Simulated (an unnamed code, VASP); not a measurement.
## One calculation of WSe2, two programs

File INCAR:

```
SYSTEM = WSe2
PREC     = Accurate       ! precision mode
ENCUT    = 520            ! plane-wave cutoff, eV
EDIFF    = 1E-6           ! SCF threshold, eV
ISMEAR   = 0              ! smearing method
SIGMA    = 0.05           ! smearing width, eV
LREAL    = .FALSE.        ! projectors in reciprocal space
LASPH    = .TRUE.         ! aspherical terms in the spheres
NELM     = 60             ! most SCF steps
ALGO     = Normal         ! electronic algorithm
ISIF     = 2              ! what is computed and relaxed
LWAVE    = .FALSE.        ! write WAVECAR
LCHARG   = .FALSE.        ! write CHGCAR
GGA      = PE             ! functional
NBANDS   = 64             ! bands
KPAR     = 4
```

Contents of KPOINTS:

```
regular mesh
0
G
  12 12 1
  0 0 0
```

POSCAR

```
WSe2
1.0
    3.3206779314      0.0000000000      0.0000000000
   -1.6603389657      2.8757914463      0.0000000000
    0.0000000000      0.0000000000     38.7701078913
W Se
4 8
Direct
    0.6666666667      0.3333333333      0.9017078408
    0.6666666667      0.3333333333      0.2946354236
    0.3333333333      0.6666666667      0.7053645764
    0.3333333333      0.6666666667      0.0982921592
    0.3856621712      0.6928310856      0.9483935881
    0.3856621712      0.6928310856      0.3413162827
    0.7189955045      0.3594977523      0.7520510206
    0.7189955045      0.3594977523      0.1449779673
    0.3856621712      0.6928310856      0.8618176549
    0.3856621712      0.6928310856      0.2547446016
    0.7189955045      0.3594977523      0.6654793395
    0.7189955045      0.3594977523      0.0584020341
```

Input for the unnamed code:

```yaml
crystal:
  lattice:
    - [3.3206779314, 0.0, 0.0]
    - [-1.6603389657, 2.8757914463, 0.0]
    - [0.0, 0.0, 38.7701078913]
  atoms:
    - { symbol: W, position: [0.6666666667, 0.3333333333, 0.9017078408] }
    - { symbol: W, position: [0.6666666667, 0.3333333333, 0.2946354236] }
    - { symbol: W, position: [0.3333333333, 0.6666666667, 0.7053645764] }
    - { symbol: W, position: [0.3333333333, 0.6666666667, 0.0982921592] }
    - { symbol: Se, position: [0.3856621712, 0.6928310856, 0.9483935881] }
    - { symbol: Se, position: [0.3856621712, 0.6928310856, 0.3413162827] }
    - { symbol: Se, position: [0.7189955045, 0.3594977523, 0.7520510206] }
    - { symbol: Se, position: [0.7189955045, 0.3594977523, 0.1449779673] }
    - { symbol: Se, position: [0.3856621712, 0.6928310856, 0.8618176549] }
    - { symbol: Se, position: [0.3856621712, 0.6928310856, 0.2547446016] }
    - { symbol: Se, position: [0.7189955045, 0.3594977523, 0.6654793395] }
    - { symbol: Se, position: [0.7189955045, 0.3594977523, 0.0584020341] }
basis:
  ecutwfc: 420
kpoints:
  mp_grid: { grid: [12, 12, 1] }
hamiltonian:
  xc: pbe
scf:
  occupations: { method: gaussian, width: 0.05 }
output:
  forces: true
  stress: true
  eigenvalues: true
  write_density: true
  write_potential: true
  elf: true
  volumetric_format: npy
```

Change from the starting cell: all Se atoms moved -0.200 Å, as atom 5 towards its neighbour atom 1 (W) at 2.548 Å.

Alike in both runs: task single point; functional PBE; k mesh 12 × 12 × 1; occupations gaussian, width 0.05 eV; no spin polarisation.

|  | VASP | unnamed code |
| --- | --- | --- |
| version | VASP 6.6.1 | unnamed code |
| potentials or method | VASP PAW PBE potentials, release 64 (W_sv, Se) | scalar-relativistic, plane waves, PAW |
| plane-wave cutoff (eV) | 520 | 420 |
| valence electrons in the cell | 104 | 184 |

```csv
,VASP,unnamed code,unnamed code less VASP
gap on the k mesh at the Fermi level (eV),1.12,1.12,+0.004
least direct gap on the mesh (eV),1.22,1.23,+0.008
rms of the force components (eV/Å),1.931,1.919,-0.0121
```

Atom by atom the forces differ by 0.024 eV/Å (rms over components). The functional is the same, so the differences come from potentials, cutoffs and numerics. VASP's potentials hold 104 valence electrons a cell and the unnamed code's 184, so a difference there can come from the potentials and not from the codes. The unnamed code's warnings: xc potential rough in thin density.

Neither program's run includes spin-orbit coupling.

Time and hardware:

|  | unnamed code | VASP |
| --- | --- | --- |
| wall time | 115 s | not given |
| run on | 4 threads | 4 cores (one MPI rank each) |
| processor | Intel Xeon at 2.5 GHz (Skylake/Cascade Lake) | Intel Xeon Platinum 8375C (Ice Lake) |
| launch command | `dft run input.yaml --threads 4 --pin off --max-ram 9216MiB --backend cpu --events-out ev --progress --plain --runs-dir out` | `mpirun -np 4 vasp_std > vasp.out` |

Each run was timed once on a host shared with other jobs, which can slow it. A run may also have computed things that aren't shown. The unnamed code was a development build. These times show the scale of the cost.
